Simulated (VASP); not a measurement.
Wanted: the native input for a VASP 6.6.1 run.

```
Task                   : relaxation of cell and atoms
Functional             : PBEsol
Potentials or basis    : VASP PAW PBE potentials, release 64 (Cs_sv, I)
Cutoff                 : 500 eV
k mesh                 : 6 × 6 × 6
Occupations            : gaussian, width 0.01 eV
Spin                   : no spin polarisation
Target pressure        : 20 GPa
Dipole correction      : no
Further INCAR settings : ALGO = Normal; EDIFF = 1e-07; IBRION = 2; EDIFFG = -0.001; NSW = 80; ISIF = 3
```

The structure of CsI lies in POSCAR:

```
CsI
1.0
    4.5070983244      0.0000000000      0.0000000000
    0.0000000000      4.5070983244      0.0000000000
    0.0000000000      0.0000000000      4.5070983244
Cs I
1 1
Direct
    0.0000000000      0.0000000000      0.0000000000
    0.5000000000      0.5000000000      0.5000000000
```

The input as run:

INCAR

```
ALGO     = Normal         # electronic algorithm
EDIFF    = 1E-7           # SCF threshold, eV
EDIFFG   = -0.001         # ionic threshold
ENCUT    = 500            # plane-wave cutoff, eV
GGA      = PS             # functional
GGA_COMPAT= False        
IBRION   = 2              # ionic algorithm
ISIF     = 3              # what is computed and relaxed
ISMEAR   = 0              # smearing method
LASPH    = True           # aspherical terms in the spheres
LCHARG   = False          # write CHGCAR
LREAL    = False          # projectors in reciprocal space
LWAVE    = False          # write WAVECAR
NELM     = 120            # most SCF steps
NELMIN   = 4            
NSW      = 80             # ionic steps
PREC     = Accurate       # precision mode
PSTRESS  = 200.0        
SIGMA    = 0.01           # smearing width, eV
```

KPOINTS

```
k-points
0
Gamma
  6 6 6
```

Potentials or basis: VASP PAW PBE potentials, release 64 (Cs_sv, I).

Command:

```sh
$ cat potpaw_PBE.64/Cs_sv/POTCAR potpaw_PBE.64/I/POTCAR > POTCAR
$ mpirun -np 1 vasp_std > vasp.out
```

It gave:

```json
{"Relaxed volume": "28.84 Å³/atom", "Relaxed cell": "a = 3.864 Å, b = 3.864 Å, c = 3.864 Å, α = 90.00°, β = 90.00°, γ = 90.00°", "Space group after relaxing (to 0.05 Å)": "Pm-3m (No. 221)", "Energy change on relaxing (the enthalpy is what falls)": "+667.1 meV/atom", "Ionic steps": "16", "Pressure after relaxing": "20.0 GPa", "Band gap on the k mesh": "2.31 eV, direct"}
```

Caveat: the cell is relaxed towards a set pressure, so the enthalpy falls and the energy may rise; the volume moved by over 15 % at a fixed basis, so the end points are rough; the PAW data sets were made with another functional, which shifts forces and pressure a little; spin-orbit coupling is left out, which moves the levels of the heavy elements.

Wall time 3.8 min on 1 thread of Intel Xeon 6975P-C (shared host), peak memory 0.23 GiB.
